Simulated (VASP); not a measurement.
# CaSe (F-43m) in VASP: single point with PBEsol

Aim: the single point of CaSe with PBEsol.

All numbers are computed with VASP 6.6.1; they aren't measurements. Logs are shortened: lines on timing, memory, paths and dates and some standing lists are left out, and cuts for length are marked.

### 1 The cell of the first run

The structure is cubic, space group F-43m (No. 216). The conventional cell has a = 6.467 Å, b = 6.467 Å, c = 6.467 Å, α = 90.00°, β = 90.00°, γ = 90.00°. Within 3.7 Å of Ca (site symmetry -43m) lie 4 Se at 2.80 Å. Se (site symmetry -43m) has 4 Ca at 2.80 Å within 3.7 Å.

### 2 Single point, PBEsol

INCAR

```
PREC = Accurate ; ENCUT = 500
EDIFF = 1E-6 ; ISMEAR = 0
SIGMA = 0.1 ; LREAL = F
LASPH = T ; NELM = 120
ALGO = Normal ; ISIF = 2
LWAVE = F ; LCHARG = F
GGA = PS ; NBANDS = 15
GGA_COMPAT = F
```

KPOINTS

```
Automatic mesh
0
Gamma
  6 6 6
```

POSCAR

```
CaSe
1.0
    0.0000000000      3.2333460577      3.2333460577
    3.2333460577      0.0000000000      3.2333460577
    3.2333460577      3.2333460577      0.0000000000
Ca Se
1 1
Direct
    0.0000000000      0.0000000000      0.0000000000
    0.2500000000      0.2500000000      0.2500000000
```

Potentials or basis: VASP PAW PBE potentials, release 64 (Ca_sv, Se).

Started as:

```sh
> cat potpaw_PBE.64/Ca_sv/POTCAR potpaw_PBE.64/Se/POTCAR > POTCAR
> mpirun -np 1 vasp_std > vasp.out
```

OUTCAR:

```text
PREC = Accurate
   ENCUT = 500
   EDIFF = 1E-6
   ISMEAR = 0
   LREAL = F
   LASPH = T
   NELM = 120
   ISIF = 2
   GGA = PS

 ion  position               nearest neighbor table
   1  0.000  0.000  0.000-   2 2.80   2 2.80   2 2.80   2 2.80
   2  0.250  0.250  0.250-   1 2.80   1 2.80   1 2.80   1 2.80

  LATTYP: Found a face centered cubic cell.
 ALAT       =     6.4666921154

  Lattice vectors:

 A1 = (   0.0000000000,   3.2333460577,   3.2333460577)
 A2 = (   3.2333460577,   0.0000000000,   3.2333460577)
 A3 = (   3.2333460577,   3.2333460577,   0.0000000000)

Analysis of symmetry for initial positions (statically):
=====================================================================
 Subroutine PRICEL returns:
 Original cell was already a primitive cell.

 Routine SETGRP: Setting up the symmetry group for a
 face centered cubic supercell.

 Subroutine GETGRP returns: Found 24 space group operations
 (whereof 24 operations were pure point group operations)
 out of a pool of 48 trial point group operations.

The static configuration has the point symmetry T_d .

Analysis of symmetry for dynamics (positions and initial velocities):
=====================================================================
 Subroutine PRICEL returns:
 Original cell was already a primitive cell.

 Routine SETGRP: Setting up the symmetry group for a
 face centered cubic supercell.

 Subroutine GETGRP returns: Found 24 space group operations
 (whereof 24 operations were pure point group operations)
 out of a pool of 48 trial point group operations.

The dynamic configuration has the point symmetry T_d .

 Subroutine INISYM returns: Found 24 space group operations
 (whereof 24 operations are pure point group operations),
 and found     1 'primitive' translations

----------------------------------------------------------------------------------------

                                     Primitive cell

  volume of cell :      67.6062

  direct lattice vectors                    reciprocal lattice vectors
     0.000000000  3.233346058  3.233346058    -0.154638567  0.154638567  0.154638567
     3.233346058  0.000000000  3.233346058     0.154638567 -0.154638567  0.154638567
     3.233346058  3.233346058  0.000000000     0.154638567  0.154638567 -0.154638567

  length of vectors
     4.572641847  4.572641847  4.572641847     0.267841854  0.267841854  0.267841854

  position of ions in fractional coordinates (direct lattice)
     0.000000000  0.000000000  0.000000000
     0.250000000  0.250000000  0.250000000

  ion indices of the primitive-cell ions
   primitive index   ion index
                 1           1
                 2           2

----------------------------------------------------------------------------------------

 KPOINTS: Automatic mesh

Automatic generation of k-mesh.
 Grid dimensions read from file:
 generate k-points for:    6    6    6

 Generating k-lattice:

  Cartesian coordinates                     Fractional coordinates (reciprocal lattice)
    -0.025773094  0.025773094  0.025773094     0.166666667  0.000000000  0.000000000
     0.025773094 -0.025773094  0.025773094     0.000000000  0.166666667  0.000000000
     0.025773094  0.025773094 -0.025773094     0.000000000  0.000000000  0.166666667

  Length of vectors
     0.044640309  0.044640309  0.044640309

  Shift w.r.t. Gamma in fractional coordinates (k-lattice)
     0.000000000  0.000000000  0.000000000

 Subroutine IBZKPT returns following result:
 ===========================================

 Found     16 irreducible k-points:

 Following reciprocal coordinates:
            Coordinates               Weight
  0.000000  0.000000  0.000000      1.000000
  0.166667  0.000000  0.000000      8.000000
  0.333333  0.000000  0.000000      8.000000
  0.500000  0.000000  0.000000      4.000000
  0.166667  0.166667  0.000000      6.000000
  0.333333  0.166667  0.000000     24.000000
[... 8 lines left out ...]
 -0.333333  0.333333  0.166667     24.000000
 -0.333333  0.500000  0.166667     12.000000
   k-points           NKPTS =     16   k-points in BZ     NKDIM =     16   number of bands    NBANDS=     15
   number of dos      NEDOS =    301   number of ions     NIONS =      2
   total plane-waves  NPLWV =  46656
   dimension x,y,z NGX =    36 NGY =   36 NGZ =   36
   dimension x,y,z NGXF=    72 NGYF=   72 NGZF=   72
   ions per type =               1   1
   NGX,Y,Z   is equivalent  to a cutoff of  13.09, 13.09, 13.09 a.u.
   NGXF,Y,Z  is equivalent  to a cutoff of  26.18, 26.18, 26.18 a.u.
 SYSTEM =  unknown system
   PREC   = accura    normal or accurate (medium, high low for compatibility)
   ISTART =      0    job   : 0-new  1-cont  2-samecut
   ICHARG =      2    charge: 1-file 2-atom 10-const
   ISPIN  =      1    spin polarized calculation?
   LNONCOLLINEAR =      F non collinear calculations
   LSORBIT =      F    spin-orbit coupling
   LASPH  =      T    aspherical Exc in radial PAW
   ENCUT  =  500.0 eV  36.75 Ry    6.06 a.u.   8.34  8.34  8.34*2*pi/ulx,y,z
   NELM   =    120;   NELMIN=  2; NELMDL= -5     # of ELM steps
   EDIFF  = 0.1E-05   stopping-criterion for ELM
   LREAL  =      F    real-space projection
   EDIFFG = 0.1E-04   stopping-criterion for IOM
   NSW    =      0    number of steps for IOM
   IBRION =     -1    ionic relax: 0-MD 1-quasi-New 2-CG
   NFREE  =      0    steps in history (QN), initial steepest desc. (CG)
   ISIF   =      2    stress and relaxation
   ISYM   =      2    0-nonsym 1-usesym 2-fastsym
   POTIM  = 0.5000    time-step for ionic-motion
   TEBEG  =    0.0;   TEEND  =   0.0 temperature during run
   PSTRESS=    0.0 pullay stress
   NELECT =      16.0000    total number of electrons
   NUPDOWN=      -1.0000    fix difference up-down
   EMIN   =  10.00;   EMAX   =-10.00  energy-range for DOS
   EFERMI =   0.00;   METHOD = LEGACY
   ISMEAR =     0;   SIGMA  =   0.10  broadening in eV -4-tet -1-fermi 0-gaus
   EFERMI_NEDOS =   21; number of points for ismear=-14 and -15
   IALGO  =     38    algorithm
   IMIX   =      4    mixing-type and parameters
     AMIX     =   0.40;   BMIX     =  1.00
     AMIX_MAG =   1.60;   BMIX_MAG =  1.00
  volume/ion in A,a.u.               =      33.80       228.11
  Fermi-wavevector in a.u.,A,eV,Ry     =   1.012634  1.913601 13.951798  1.025428
  Thomas-Fermi vector in A             =   2.145755
   LORBIT       =      0    0 simple, 1 ext, 2 COOP (PROOUT), +10 PAW based schemes
   GGA     = PS    functional components
   LHFCALC =     F    Hartree Fock is set to
   AEXX    =    0.0000 exact exchange contribution
   IVDW    =     0    specifies the selected vdW correction
   LEPSILON=     F    determine dielectric tensor
   LRPA    =     F    only Hartree local field effects (RPA)
 non-spin polarized calculation
 Gauss-broadening in eV      SIGMA  =   0.10
  energy-cutoff  :      500.00
  volume of cell :       67.61
 maximum number of plane-waves:      1759
 NGX is ok and might be reduce to    36
   NGX = 17   NGY = 17   NGZ = 17

 number of electron      16.0000001 magnetization

 Free energy of the ion-electron system (eV)
  ---------------------------------------------------
  ext. energy  EPLUGINS =         0.00000000
  ---------------------------------------------------
  free energy    TOTEN  =        -9.42426688 eV

  energy without entropy =       -9.42426688  energy(sigma->0) =       -9.42426688

 E-fermi :   0.3033     XC(G=0):  -7.9659

 val. band max:       -0.2421717903   @ k =  -0.3333   0.3333   0.0000
 cond. band min:       2.9416171668   @ k =   0.0000   0.0000   0.0000
 fundamental gap:      3.1837889571
 Fermi energy:         0.3032796091

 k-point     1 :       0.0000    0.0000    0.0000
  band No.  band energies     occupation
      1     -38.9232      2.00000
      2     -20.0312      2.00000
      3     -20.0312      2.00000
      4     -20.0312      2.00000
      5     -10.6351      2.00000
      6      -0.3560      2.00000
      7      -0.3560      2.00000
      8      -0.3560      2.00000
      9       2.9416      0.00000
     10       5.2134      0.00000
     11       5.2134      0.00000
     12       7.3808      0.00000
     13       7.3808      0.00000
     14       7.3808      0.00000
     15       9.0208      0.00000

 k-point     2 :       0.1667    0.0000    0.0000
  band No.  band energies     occupation
      1     -38.9226      2.00000
      2     -20.0458      2.00000
      3     -20.0329      2.00000
      4     -20.0329      2.00000
      5     -10.5614      2.00000
      6      -0.7872      2.00000
      7      -0.3281      2.00000
      8      -0.3281      2.00000
      9       3.7443      0.00000
     10       5.0813      0.00000
     11       5.0813      0.00000
     12       6.8957      0.00000
     13       7.3835      0.00000
     14       7.3835      0.00000
     15       8.2539      0.00000

 k-point     3 :       0.3333    0.0000    0.0000
  band No.  band energies     occupation
      1     -38.9214      2.00000
      2     -20.0747      2.00000
      3     -20.0364      2.00000
      4     -20.0364      2.00000
      5     -10.4123      2.00000
      6      -1.3406      2.00000
      7      -0.2810      2.00000
      8      -0.2810      2.00000
      9       4.7900      0.00000
     10       5.0994      0.00000
     11       5.0994      0.00000
     12       6.0126      0.00000
     13       6.8148      0.00000
     14       6.8148      0.00000
     15       8.0241      0.00000
[... 199 lines left out ...]
 k-point    15 :      -0.3333    0.3333    0.1667
  band No.  band energies     occupation
      1     -38.9202      2.00000
      2     -20.0844      2.00000
      3     -20.0542      2.00000
      4     -20.0443      2.00000
      5     -10.2652      2.00000
      6      -1.1654      2.00000
      7      -0.8337      2.00000
      8      -0.2865      2.00000
      9       3.7519      0.00000
     10       4.8456      0.00000
     11       5.5265      0.00000
     12       6.3989      0.00000
     13       6.6892      0.00000
     14       7.6286      0.00000
     15       9.0096      0.00000

 k-point    16 :      -0.3333    0.5000    0.1667
  band No.  band energies     occupation
      1     -38.9200      2.00000
      2     -20.0872      2.00000
      3     -20.0534      2.00000
      4     -20.0481      2.00000
      5     -10.2409      2.00000
      6      -1.2976      2.00000
      7      -0.6527      2.00000
      8      -0.3209      2.00000
      9       3.3934      0.00000
     10       4.7880      0.00000
     11       5.7873      0.00000
     12       6.0891      0.00000
     13       6.6284      0.00000
     14       8.3210      0.00000
     15       9.2237      0.00000

------------------------ aborting loop because EDIFF is reached ----------------------------------------

  FORCE on cell =-STRESS in cart. coord.  units (eV):
  Direction    XX          YY          ZZ          XY          YZ          ZX
  --------------------------------------------------------------------------------------
  -------------------------------------------------------------------------------------
  Total        0.3035593      0.3035593      0.3035593      0.0000000      0.0000000      0.0000000
  in kB        7.1939525      7.1939525      7.1939525      0.0000000      0.0000000      0.0000000
  external PRESSURE =       7.1939525 kB  Pullay stress =       0.0000000 kB

 VOLUME and BASIS-vectors are now :
 -----------------------------------------------------------------------------
  energy-cutoff  :      500.00
  volume of cell :       67.61
      direct lattice vectors                 reciprocal lattice vectors
     0.000000000  3.233346058  3.233346058    -0.154638567  0.154638567  0.154638567
     3.233346058  0.000000000  3.233346058     0.154638567 -0.154638567  0.154638567
     3.233346058  3.233346058  0.000000000     0.154638567  0.154638567 -0.154638567

 POSITION                                       TOTAL-FORCE (eV/Angst)
 -----------------------------------------------------------------------------------
      0.00000      0.00000      0.00000         0.000000      0.000000      0.000000
      1.61667      1.61667      1.61667        -0.000000     -0.000000     -0.000000
 -----------------------------------------------------------------------------------
    total drift:                               -0.000000     -0.000000     -0.000000

  FREE ENERGIE OF THE ION-ELECTRON SYSTEM (eV)
  ---------------------------------------------------
  free  energy   TOTEN  =        -9.4242668758 eV

  energy  without entropy=       -9.4242668758  energy(sigma->0) =       -9.42426688
```

Wall time 18 s (1 thread of Intel Xeon 8259CL, shared host); peak memory 0.2 GiB.

What came out:

| Property | Result |
| --- | --- |
| Free energy | -9.4243 eV |
| Pressure | 0.7 GPa |
| Band gap on the k mesh | 3.18 eV (least direct gap 3.30 eV) |

Caveat: the PAW data sets were made with another functional, which shifts forces and pressure a little.
